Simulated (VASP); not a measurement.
# K in VASP: notebook

Aim: see how the results for K move with the level of theory and the settings. Levels: PBE, RPBE. Tasks: single point.

Everything below comes from runs of VASP 6.6.1. Logs are shortened: lines on timing, memory, paths and dates and some standing lists are left out, and cuts for length are marked.

## 1. The cell of the first run

The cell holds a molecule in a box, 1 atom: a = 10.500 Å, b = 11.000 Å, c = 11.500 Å, α = 90.00°, β = 90.00°, γ = 90.00°.

## 2. Single point, PBE, collinear spin

INCAR reads:

```
SYSTEM = K
  PREC = Accurate
  ENCUT = 400
  EDIFF = 1E-6
  ISMEAR = 0
  SIGMA = 0.005
  LREAL = .FALSE.
  LASPH = .TRUE.
  NELM = 200
  ALGO = Normal
  ISIF = 2
  LWAVE = .FALSE.
  LCHARG = .FALSE.
  ISPIN = 2
  MAGMOM = 0.5
  LORBIT = 11
  GGA = PE
  NBANDS = 14
  GGA_COMPAT = .FALSE.
  NELMDL = -8
```

KPOINTS reads:

```
regular mesh
0
G
  1 1 1
  0 0 0
```

POSCAR reads:

```
K
1.0
   10.5000000000      0.0000000000      0.0000000000
    0.0000000000     11.0000000000      0.0000000000
    0.0000000000      0.0000000000     11.5000000000
K
1
Direct
    0.5000000000      0.5045454500      0.5000000000
```

Potentials or basis: VASP PAW PBE potentials, release 64 (K_sv).

Command:

```
$ cat potpaw_PBE.64/K_sv/POTCAR > POTCAR
$ mpirun -np 1 vasp_gam > vasp.out
```

OUTCAR:

```text
SYSTEM = K
   PREC = Accurate
   ENCUT = 400
   EDIFF = 1E-6
   ISMEAR = 0
   LREAL = .FALSE.
   LASPH = .TRUE.
   NELM = 200
   ISIF = 2
   ISPIN = 2
   LORBIT = 11
   GGA = PE
   NELMDL = -8

 ion  position               nearest neighbor table
   1  0.500  0.505  0.500-

  LATTYP: Found a simple orthorhombic cell.
 ALAT       =    10.5000000000
 B/A-ratio  =     1.0476190476
 C/A-ratio  =     1.0952380952

  Lattice vectors:

 A1 = (  10.5000000000,   0.0000000000,   0.0000000000)
 A2 = (   0.0000000000,  11.0000000000,   0.0000000000)
 A3 = (   0.0000000000,   0.0000000000,  11.5000000000)

Analysis of symmetry for initial positions (statically):
=====================================================================
 Subroutine PRICEL returns:
 Original cell was already a primitive cell.

 Routine SETGRP: Setting up the symmetry group for a
 simple orthorhombic supercell.

 Subroutine GETGRP returns: Found  8 space group operations
 (whereof  4 operations were pure point group operations)
 out of a pool of  8 trial point group operations.

The static configuration has the point symmetry C_2v.
 The point group associated with its full space group is D_2h.

Analysis of symmetry for dynamics (positions and initial velocities):
=====================================================================
 Subroutine PRICEL returns:
 Original cell was already a primitive cell.

 Routine SETGRP: Setting up the symmetry group for a
 simple orthorhombic supercell.

 Subroutine GETGRP returns: Found  8 space group operations
 (whereof  4 operations were pure point group operations)
 out of a pool of  8 trial point group operations.

The dynamic configuration has the point symmetry C_2v.
 The point group associated with its full space group is D_2h.

Analysis of structural, dynamic, and magnetic symmetry:
=====================================================================
 Subroutine PRICEL returns:
 Original cell was already a primitive cell.

 Routine SETGRP: Setting up the symmetry group for a
 simple orthorhombic supercell.

 Subroutine GETGRP returns: Found  8 space group operations
 (whereof  4 operations were pure point group operations)
 out of a pool of  8 trial point group operations.

The overall configuration has the point symmetry C_2v.
 The point group associated with its full space group is D_2h.

 Subroutine INISYM returns: Found  8 space group operations
 (whereof  4 operations are pure point group operations),
 and found     1 'primitive' translations

----------------------------------------------------------------------------------------

                                     Primitive cell

[... 88 lines left out ...]
   LORBIT       =     11    0 simple, 1 ext, 2 COOP (PROOUT), +10 PAW based schemes
   GGA     = PE    functional components
   LHFCALC =     F    Hartree Fock is set to
   AEXX    =    0.0000 exact exchange contribution
   IVDW    =     0    specifies the selected vdW correction
   LEPSILON=     F    determine dielectric tensor
   LRPA    =     F    only Hartree local field effects (RPA)
 spin polarized calculation
 Gauss-broadening in eV      SIGMA  =   0.01
  energy-cutoff  :      400.00
  volume of cell :     1328.25
 maximum number of plane-waves:     12033
 NGX is ok and might be reduce to    70

 number of electron       9.0000000 magnetization       0.9999995

 Free energy of the ion-electron system (eV)
  ---------------------------------------------------
  ext. energy  EPLUGINS =         0.00000000
  ---------------------------------------------------
  free energy    TOTEN  =        -0.21666725 eV

  energy without entropy =       -0.21666725  energy(sigma->0) =       -0.21666725

 E-fermi :  -2.3721     XC(G=0):  -0.7809

 val. band max:       -2.4299988802   @ k =   0.0000   0.0000   0.0000
 cond. band min:      -1.3846466425   @ k =   0.0000   0.0000   0.0000
 fundamental gap:      1.0453522377
 Fermi energy:        -2.3721213530

 spin component 1

 k-point     1 :       0.0000    0.0000    0.0000
  band No.  band energies     occupation
      1     -35.2181      1.00000
      2     -18.7007      1.00000
      3     -18.7000      1.00000
      4     -18.6990      1.00000
      5      -2.4300      1.00000
      6      -0.7274      0.00000
      7      -0.6902      0.00000
      8      -0.6435      0.00000
      9      -0.2674      0.00000
     10      -0.0162      0.00000
     11      -0.0023      0.00000
     12       0.4400      0.00000
     13       0.4714      0.00000
     14       0.4929      0.00000
 Fermi energy:        -2.3721213530

 spin component 2

 k-point     1 :       0.0000    0.0000    0.0000
  band No.  band energies     occupation
      1     -35.1631      1.00000
      2     -18.6184      1.00000
      3     -18.6176      1.00000
      4     -18.6166      1.00000
      5      -1.3846      0.00000
      6       0.5882      0.00000
      7       0.6077      0.00000
      8       0.6267      0.00000
      9       0.6866      0.00000
     10       1.2202      0.00000
     11       1.3157      0.00000
     12       1.4755      0.00000
     13       1.5033      0.00000
     14       1.5155      0.00000

------------------------ aborting loop because EDIFF is reached ----------------------------------------

  FORCE on cell =-STRESS in cart. coord.  units (eV):
  Direction    XX          YY          ZZ          XY          YZ          ZX
  --------------------------------------------------------------------------------------
  -------------------------------------------------------------------------------------
  Total       -0.1488547     -0.1101092     -0.0817952      0.0000000      0.0000000      0.0000000
  in kB       -0.1795532     -0.1328172     -0.0986640      0.0000000      0.0000000      0.0000000
  external PRESSURE =      -0.1370115 kB  Pullay stress =       0.0000000 kB

 VOLUME and BASIS-vectors are now :
 -----------------------------------------------------------------------------
  energy-cutoff  :      400.00
  volume of cell :     1328.25
      direct lattice vectors                 reciprocal lattice vectors
    10.500000000  0.000000000  0.000000000     0.095238095  0.000000000  0.000000000
     0.000000000 11.000000000  0.000000000     0.000000000  0.090909091  0.000000000
     0.000000000  0.000000000 11.500000000     0.000000000  0.000000000  0.086956522

 POSITION                                       TOTAL-FORCE (eV/Angst)
 -----------------------------------------------------------------------------------
      5.25000      5.55000      5.75000         0.000000     -0.000000      0.000000
 -----------------------------------------------------------------------------------
    total drift:                                0.000000      0.000015     -0.000000

  FREE ENERGIE OF THE ION-ELECTRON SYSTEM (eV)
  ---------------------------------------------------
  free  energy   TOTEN  =        -0.2166672539 eV

  energy  without entropy=       -0.2166672539  energy(sigma->0) =       -0.21666725

 total charge

# of ion       s       p       d       tot
------------------------------------------
    1        1.988   5.536   0.000   7.524

 magnetization (x)

# of ion       s       p       d       tot
------------------------------------------
    1        0.044  -0.009   0.000   0.035
```

OSZICAR:

```text
N       E                     dE             d eps       ncg     rms          rms(c)
DAV:   1     0.911835559014E+02    0.91184E+02   -0.20312E+03    72   0.249E+02
DAV:   2     0.185630140535E+02   -0.72621E+02   -0.68952E+02    80   0.790E+01
[... 25 lines left out ...]
DAV:  28    -0.216650652358E+00   -0.10548E-04   -0.14387E-07    60   0.172E-03    0.859E-05
DAV:  29    -0.216656907953E+00   -0.62556E-05   -0.56869E-08    54   0.120E-03    0.684E-05
DAV:  30    -0.216662031377E+00   -0.51234E-05   -0.47263E-08    48   0.973E-04    0.287E-05
DAV:  31    -0.216664965619E+00   -0.29342E-05   -0.19037E-08    54   0.674E-04    0.169E-05
DAV:  32    -0.216666303406E+00   -0.13378E-05   -0.14375E-08    42   0.542E-04    0.679E-06
DAV:  33    -0.216667253879E+00   -0.95047E-06   -0.12716E-08    48   0.422E-04
   1 F= -.21666725E+00 E0= -.21666725E+00  d E =-.906227E-61  mag=     1.0000
```

It took 2.9 min on 1 thread of Intel Xeon 8481C, shared host; peak memory 1.1 GiB.

Results:

- Free energy: -0.2167 eV
- Gap between the frontier levels: 1.05 eV
- Net moment: 1.00 μB per cell
- Site moments: K +0.04 μB
- Valence electrons inside the program's atomic spheres: K 7.52

## 3. Single point, RPBE, collinear spin

INCAR reads:

```
ALGO     = Normal         # electronic algorithm
EDIFF    = 1E-6           # SCF threshold, eV
ENCUT    = 400            # plane-wave cutoff, eV
GGA      = RP             # functional
GGA_COMPAT= False        
ISIF     = 2              # what is computed and relaxed
ISMEAR   = 0              # smearing method
ISPIN    = 2              # spin polarisation
LASPH    = True           # aspherical terms in the spheres
LCHARG   = False          # write CHGCAR
LORBIT   = 11             # projections on sites
LREAL    = False          # projectors in reciprocal space
LWAVE    = False          # write WAVECAR
MAGMOM   = 0.5            # initial moments
NBANDS   = 14             # bands
NELM     = 200            # most SCF steps
NELMDL   = -8           
PREC     = Accurate       # precision mode
SIGMA    = 0.005          # smearing width, eV
```

KPOINTS reads:

```
k-points
0
Gamma
  1 1 1
```

POSCAR is that of step 2.

Potentials or basis: VASP PAW PBE potentials, release 64 (K_sv).

Command:

```
$ cat potpaw_PBE.64/K_sv/POTCAR > POTCAR
$ mpirun -np 1 vasp_gam > vasp.out
```

Wall time 2.6 min (1 thread of Intel Xeon 8481C, shared host); peak memory 1 GiB.

It converged, with:

```yaml
Free_energy: -0.1713 eV
Gap_between_the_frontier_levels: 0.84 eV
Net_moment: 1.00 μB per cell
Site_moments: K +0.03 μB
Valence_electrons_inside_the_program's_atomic_spheres: K 7.55
```

Levels at points of the mesh, in eV from the valence-band top:
Spin up:
```csv
k point,band 2,band 3,band 4,band 5,band 6,band 7,band 8,band 9
"(0.00, 0.00, 0.00)",-16.33,-16.33,-16.32,0.00,1.66,1.70,1.74,2.06
```
Spin down:
| k point | band 2 | band 3 | band 4 | band 5 | band 6 | band 7 |
| --- | --- | --- | --- | --- | --- | --- |
| (0.00, 0.00, 0.00) | -16.25 | -16.25 | -16.25 | 0.84 | 2.89 | 2.93 |

Caveat: the PAW data sets were made with another functional, which shifts forces and pressure a little.
